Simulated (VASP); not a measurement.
Write the native input for VASP 6.6.1 that does the following.

```
Task                   : single point
Functional             : PBE
Potentials or basis    : VASP PAW PBE potentials, release 64 (Ga_d, Ta_pv)
Cutoff                 : 500 eV
k mesh                 : 6 × 6 × 6
Occupations            : fermi-dirac, width 0.0133 eV
Spin                   : no spin polarisation
Dipole correction      : no
Further INCAR settings : ALGO = Normal; EDIFF = 1e-06; NBANDS = 19
```

The structure of TaGa lies in POSCAR:

```
TaGa
1.0
    0.0000000000      2.6830600000      2.6830600000
    2.6830600000      0.0000000000      2.6830600000
    2.6830600000      2.6830600000      0.0000000000
Ga Ta
1 1
Direct
    0.0000000000      0.0000000000      0.0000000000
    0.5000000000      0.5000000000      0.5000000000
```

These files were run (other wordings do the same):

INCAR

```
ALGO     = Normal         # electronic algorithm
EDIFF    = 1E-6           # SCF threshold, eV
ENCUT    = 500            # plane-wave cutoff, eV
GGA      = PE             # functional
GGA_COMPAT= False        
ISIF     = 2              # what is computed and relaxed
ISMEAR   = -1             # smearing method
LASPH    = True           # aspherical terms in the spheres
LCHARG   = False          # write CHGCAR
LREAL    = False          # projectors in reciprocal space
LWAVE    = False          # write WAVECAR
NBANDS   = 19             # bands
NELM     = 120            # most SCF steps
PREC     = Accurate       # precision mode
SIGMA    = 0.0133         # smearing width, eV
```

KPOINTS

```
k-points
0
Gamma
  6 6 6
```

Potentials or basis: VASP PAW PBE potentials, release 64 (Ga_d, Ta_pv).

Command:

```sh
$ cat potpaw_PBE.64/Ga_d/POTCAR potpaw_PBE.64/Ta_pv/POTCAR > POTCAR
$ mpirun -np 1 vasp_std > vasp.out
```

Results of the run:

```
Pressure               : -8.6 GPa
Band gap on the k mesh : zero (bands 12 and 13 overlap by 1.60 eV)
```

Caveat: the cell stands under tension; spin-orbit coupling is left out, which moves the levels of the heavy elements.

Wall time 12 s on 1 thread of Intel Xeon 8481C, with other jobs on the host, peak memory 0.16 GiB.
